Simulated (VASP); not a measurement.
Input of a VASP 6.6.1 run:

POSCAR

```
Na
1.0
    3.4315889866      0.0000000000      0.0000000000
    0.0000000000      3.4315889866      0.0000000000
    0.0000000000      0.0000000000      3.4315889866
Na
1
Direct
    0.0000000000      0.0000000000      0.0000000000
```

File INCAR.step1:

```
PREC = Accurate
ENCUT = 550
ISMEAR = 1
SIGMA = 0.1
LREAL = F
LASPH = T
NELM = 120
NBANDS = 10
GGA = PE
ALGO = Normal
EDIFF = 1E-5
LWAVE = T
LCHARG = F
GGA_COMPAT = F
```

Contents of INCAR.step2:

```
PREC = Accurate
ENCUT = 550
EDIFF = 1E-6
ISMEAR = 1
SIGMA = 0.1
LREAL = F
LASPH = T
NELM = 120
ALGO = Normal
ISIF = 2
LWAVE = F
LCHARG = T
METAGGA = R2SCAN
LMIXTAU = T
LELF = T
LVHAR = T
NBANDS = 10
ISTART = 1
GGA_COMPAT = F
```

Contents of KPOINTS:

```
regular mesh
0
Gamma
  5 5 5
```

Potentials or basis: VASP PAW PBE potentials, release 64 (Na_pv).

Run with:

```console
$ cat potpaw_PBE.64/Na_pv/POTCAR > POTCAR
$ cp INCAR.step1 INCAR
$ mpirun -np 1 vasp_std > vasp.out
$ cp INCAR.step2 INCAR
$ mpirun -np 1 vasp_std > vasp.out
```

(1) Predict the band gap on the k mesh.

(2) Estimate the pressure.

Answers

(1) zero (an odd number of electrons rules out a gap without spin polarisation).

(2) -0.1 GPa.

Caveat: the k points lie up to 0.37 Å⁻¹ apart, too coarse for converged energies and pressures of a metal; the PAW data sets were made with another functional, which shifts forces and pressure a little.

The r2SCAN single point behind this took 21 s on one MPI rank of Intel Xeon 8481C. The host was shared with other jobs, which can slow a run.
